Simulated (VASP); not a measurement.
# Si (Fd-3m) in VASP: further runs, part 3 of 3

VASP 6.6.1. Earlier steps stand in the parts before.

### 5 Single point, PBE

This run uses another cell than the first one, of 20.46 Å³/atom.

INCAR

```
SYSTEM = Si
PREC     = Accurate       ! precision mode
ENCUT    = 520            ! plane-wave cutoff, eV
EDIFF    = 1E-6           ! SCF threshold, eV
ISMEAR   = 1              ! smearing method
SIGMA    = 0.05           ! smearing width, eV
LREAL    = .FALSE.        ! projectors in reciprocal space
LASPH    = .TRUE.         ! aspherical terms in the spheres
NELM     = 80             ! most SCF steps
ALGO     = Normal         ! electronic algorithm
ISIF     = 2              ! what is computed and relaxed
LWAVE    = .FALSE.        ! write WAVECAR
LCHARG   = .FALSE.        ! write CHGCAR
GGA      = PE             ! functional
NBANDS   = 11             ! bands
```

KPOINTS

```
Automatic mesh
0
G
  15 15 15
  0 0 0
```

POSCAR

```
Si
1.0
    0.0000000000      2.7349171271      2.7349171271
    2.7349171271      0.0000000000      2.7349171271
    2.7349171271      2.7349171271      0.0000000000
Si
2
Direct
    0.0000000000      0.0000000000      0.0000000000
    0.2500000000      0.2500000000      0.2500000000
```

Command:

```bash
$ cat potpaw_PBE.64/Si/POTCAR > POTCAR
$ mpirun -np 1 vasp_std > vasp.out
```

Wall time 34 s (1 thread of AMD EPYC 7R13 (Zen 3), shared host); peak memory 0.15 GiB.

It converged, with:

| Property | Result |
| --- | --- |
| Free energy | -10.8499 eV |
| Pressure | -0.1 GPa |
| Band gap on the k mesh | 0.62 eV (least direct gap 2.56 eV) |

Levels at points of the mesh, in eV from the valence-band top:
| k point | band 2 | band 3 | band 4 | band 5 | band 6 | band 7 |
| --- | --- | --- | --- | --- | --- | --- |
| (0.00, 0.00, 0.00) | 0.00 | 0.00 | 0.00 | 2.56 | 2.56 | 2.56 |

Caveat: an odd mesh through Γ misses points on the zone boundary, where band edges can lie.

### 6 Relaxation of cell and atoms, PBE

This run uses another cell than the first one, of 20.01 Å³/atom.

INCAR

```
SYSTEM = Si
PREC = Accurate
ENCUT = 600
EDIFF = 1E-6
ISMEAR = 1
SIGMA = 0.05
LREAL = .FALSE.
LASPH = .TRUE.
NELM = 80
ALGO = Normal
ISIF = 3
LWAVE = .FALSE.
LCHARG = .FALSE.
GGA = PE
IBRION = 2
NSW = 80
EDIFFG = -0.02
```

KPOINTS

```
regular mesh
0
G
  15 15 15
  0 0 0
```

POSCAR

```
Si
1.0
    0.0000000000      2.7150000000      2.7150000000
    2.7150000000      0.0000000000      2.7150000000
    2.7150000000      2.7150000000      0.0000000000
Si
2
Direct
    0.0000000000      0.0000000000      0.0000000000
    0.2500000000      0.2500000000      0.2500000000
```

Potentials or basis: VASP PAW PBE potentials, release 64 (Si).

Command:

```bash
$ cat potpaw_PBE.64/Si/POTCAR > POTCAR
$ mpirun -np 1 vasp_std > vasp.out
```

OUTCAR:

```text
SYSTEM = Si
   PREC = Accurate
   ENCUT = 600
   EDIFF = 1E-6
   ISMEAR = 1
   LREAL = .FALSE.
   LASPH = .TRUE.
   NELM = 80
   ISIF = 3
   GGA = PE
   IBRION = 2
   NSW = 80
   EDIFFG = -0.02

 ion  position               nearest neighbor table
   1  0.000  0.000  0.000-   2 2.35   2 2.35   2 2.35   2 2.35
   2  0.250  0.250  0.250-   1 2.35   1 2.35   1 2.35   1 2.35

  LATTYP: Found a face centered cubic cell.
 ALAT       =     5.4300000000

  Lattice vectors:

 A1 = (   0.0000000000,   2.7150000000,   2.7150000000)
 A2 = (   2.7150000000,   0.0000000000,   2.7150000000)
 A3 = (   2.7150000000,   2.7150000000,   0.0000000000)

Analysis of symmetry for initial positions (statically):
=====================================================================
 Subroutine PRICEL returns:
 Original cell was already a primitive cell.

 Routine SETGRP: Setting up the symmetry group for a
 face centered cubic supercell.

 Subroutine GETGRP returns: Found 48 space group operations
 (whereof 24 operations were pure point group operations)
 out of a pool of 48 trial point group operations.

The static configuration has the point symmetry T_d .
 The point group associated with its full space group is O_h .

[... 170 lines left out ...]
  Total        0.4972542      0.4972542      0.4972542      0.0000000      0.0000000      0.0000000
  in kB       19.9044220     19.9044220     19.9044220      0.0000000      0.0000000      0.0000000
  external PRESSURE =      19.9044220 kB  Pullay stress =       0.0000000 kB
[... 59 lines left out ...]
--------------------------------------- Ionic step        3  -------------------------------------------

 number of electron       8.0000000 magnetization

 Free energy of the ion-electron system (eV)
  ---------------------------------------------------
  ext. energy  EPLUGINS =         0.00000000
  ---------------------------------------------------
  free energy    TOTEN  =       -10.85001102 eV

  energy without entropy =      -10.85001635  energy(sigma->0) =      -10.85001279

 E-fermi :   5.6550     XC(G=0):  -9.3275

 val. band max:        5.6164889415   @ k =   0.0000   0.0000   0.0000
 cond. band min:       6.2345239030   @ k =   0.4000   0.4000   0.0000
 fundamental gap:      0.6180349615
 Fermi energy:         5.6549882985

 k-point     1 :       0.0000    0.0000    0.0000
  band No.  band energies     occupation
      1      -6.1985      2.00000
      2       5.6165      1.96393
      3       5.6165      1.96393
      4       5.6165      1.96393
      5       8.1735      0.00000
      6       8.1735      0.00000
      7       8.1735      0.00000
      8       8.7512      0.00000
[... 243 lines left out ...]
 k-point    24 :       0.2000    0.1333    0.0000
  band No.  band energies     occupation
      1      -5.6862      2.00000
      2       3.2535      2.00000
      3       4.4664      2.00000
      4       4.5358      2.00000
      5       7.5397      0.00000
      6       9.4246      0.00000
      7       9.8750      0.00000
      8      10.2191      0.00000

 [... further k-points ...]

------------------------ aborting loop because EDIFF is reached ----------------------------------------

  FORCE on cell =-STRESS in cart. coord.  units (eV):
  Direction    XX          YY          ZZ          XY          YZ          ZX
  --------------------------------------------------------------------------------------
  -------------------------------------------------------------------------------------
  Total        0.0014303      0.0014303      0.0014303     -0.0000000      0.0000000     -0.0000000
  in kB        0.0560493      0.0560493      0.0560493     -0.0000000      0.0000000     -0.0000000
  external PRESSURE =       0.0560493 kB  Pullay stress =       0.0000000 kB
[... 17 lines left out ...]
  FREE ENERGIE OF THE ION-ELECTRON SYSTEM (eV)
  ---------------------------------------------------
  free  energy   TOTEN  =       -10.8500110169 eV

  energy  without entropy=      -10.8500163490  energy(sigma->0) =      -10.85001279

 reached required accuracy - stopping structural energy minimisation
```

Wall time 65 s (1 thread of AMD EPYC 7R13 (Zen 3), shared host); peak memory 0.16 GiB.

Results:

```yaml
Free_energy: -10.8500 eV
Relaxed_volume: 20.44 Å³/atom
Relaxed_cell: a = 3.867 Å, b = 3.867 Å, c = 3.867 Å, α = 60.00°, β = 60.00°, γ = 60.00°
Space_group_after_relaxing_to_0.1_Å: Fd-3m (No. 227)
Energy_gained_by_relaxing: 2.6 meV/atom
Ionic_steps: 3
Pressure_after_relaxing: 0.0 GPa
Band_gap_on_the_k_mesh: 0.62 eV (least direct gap 2.56 eV)
```

Step by step:
| step | energy change (eV) | largest force (eV/Å) | pressure (GPa) | volume (Å³) |
| --- | --- | --- | --- | --- |
| 1 | 0.0000 | 0.0000 | 1.99 | 40.03 |
| 2 | -0.0029 | 0.0000 | -1.24 | 41.48 |
| 3 | -0.0052 | 0.0000 | 0.01 | 40.89 |

Final structure:
```yaml
crystal:
  lattice:
    - [0.00000, 2.73430, 2.73430]
    - [2.73430, 0.00000, 2.73430]
    - [2.73430, 2.73430, 0.00000]
  atoms:
    - { symbol: Si, position: [0.00000, 0.00000, 0.00000] }
    - { symbol: Si, position: [0.25000, 0.25000, 0.25000] }
```

Levels at points of the mesh, in eV from the valence-band top:
```tsv
k point	band 1	band 2	band 3	band 4	band 5	band 6	band 7	band 8
(0.00, 0.00, 0.00)	-11.82	0.00	0.00	0.00	2.56	2.56	2.56	3.13
```

Caveat: an odd mesh through Γ misses points on the zone boundary, where band edges can lie.

### 7 Relaxation of cell and atoms, PBE, target pressure 10 GPa, at which the enthalpy is minimised

This run uses another cell than the first one, of 20.01 Å³/atom.

INCAR

```
SYSTEM = Si
PREC = Accurate
ENCUT = 600
EDIFF = 1E-6
ISMEAR = 1
SIGMA = 0.05
LREAL = .False.
LASPH = .True.
NELM = 100
ALGO = Normal
ISIF = 3
LWAVE = .False.
LCHARG = .False.
GGA = PE
IBRION = 2
NSW = 80
EDIFFG = -0.02
PSTRESS = 100.0
```

KPOINTS

```
regular mesh
0
Gamma
  15 15 15
  0 0 0
```

POSCAR is that of step 6.

Command:

```bash
$ cat potpaw_PBE.64/Si/POTCAR > POTCAR
$ mpirun -np 1 vasp_std > vasp.out
```

Run time: 69 s. Hardware: 1 thread of AMD EPYC 7R13 (Zen 3), shared host; peak memory 0.17 GiB.

The run converged. Its results:

| Property | Result |
| --- | --- |
| Free energy | -10.7485 eV |
| Relaxed volume | 18.66 Å³/atom |
| Relaxed cell | a = 3.751 Å, b = 3.751 Å, c = 3.751 Å, α = 60.00°, β = 60.00°, γ = 60.00° |
| Space group after relaxing (to 0.1 Å) | Fd-3m (No. 227) |
| Energy change on relaxing (the run minimises the enthalpy) | +48.1 meV/atom |
| Ionic steps | 3 |
| Pressure after relaxing | 9.9 GPa |
| Band gap on the k mesh | 0.45 eV (least direct gap 2.59 eV) |

The path:
```
step  energy change (eV)  largest force (eV/Å)  pressure (GPa)  volume (Å³)
   1              0.0000                0.0000            1.99        40.03
   2              0.3657                0.0000           21.55        34.51
   3              0.0962                0.0000            9.87        37.32
```

Final structure:
```cif
data_structure
_symmetry_space_group_name_H-M 'P 1'
_symmetry_Int_Tables_number 1
_cell_length_a 3.7510
_cell_length_b 3.7510
_cell_length_c 3.7510
_cell_angle_alpha 60.000
_cell_angle_beta 60.000
_cell_angle_gamma 60.000
_cell_volume 37.32
loop_
_atom_site_label
_atom_site_type_symbol
_atom_site_fract_x
_atom_site_fract_y
_atom_site_fract_z
_atom_site_occupancy
Si1 Si 0.00000 0.00000 0.00000 1
Si2 Si 0.25000 0.25000 0.25000 1
```

Levels at points of the mesh, in eV from the valence-band top:
```
           k point  band 1  band 2  band 3  band 4  band 5  band 6  band 7  band 8
(0.00, 0.00, 0.00)  -12.46    0.00    0.00    0.00    2.59    2.59    2.59    4.21
```

Caveat: the cell is relaxed towards a set pressure, so the run minimises the enthalpy, not the energy; an odd mesh through Γ misses points on the zone boundary, where band edges can lie.

### 8 Overview

```csv
task,cell,cutoff (eV),smearing,gap on the mesh (eV),pressure (GPa)
single point,"a = 3.600 Å, angles 60.0°, 2 atoms",520,methfessel-paxton 0.0278 eV,0.17,29.9
single point,"a = 3.666 Å, angles 60.0°, 2 atoms",520,methfessel-paxton 0.05 eV,0.31,19.9
single point,"a = 3.751 Å, angles 60.0°, 2 atoms",520,methfessel-paxton 0.05 eV,0.45,9.9
single point,"a = 3.868 Å, angles 60.0°, 2 atoms",520,methfessel-paxton 0.05 eV,0.62,-0.1
relaxation of cell and atoms,"relaxed from a = 3.840 Å, angles 60.0°, 2 atoms",600,methfessel-paxton 0.05 eV,0.62,0.0
relaxation of cell and atoms,"relaxed to 10 GPa from a = 3.840 Å, angles 60.0°, 2 atoms",600,methfessel-paxton 0.05 eV,0.45,9.9
```

Alike in all rows: level PBE; potentials or basis VASP PAW PBE potentials, release 64 (Si); no spin polarisation; k mesh 15 × 15 × 15.

Caveats: an odd mesh through Γ misses points on the zone boundary, where band edges can lie; the cell stands under pressure (at least some runs); the cell is relaxed towards a set pressure, so the run minimises the enthalpy, not the energy (at least some runs).

Total energies depend on the potentials used, so only differences within one code and one set of settings carry meaning.
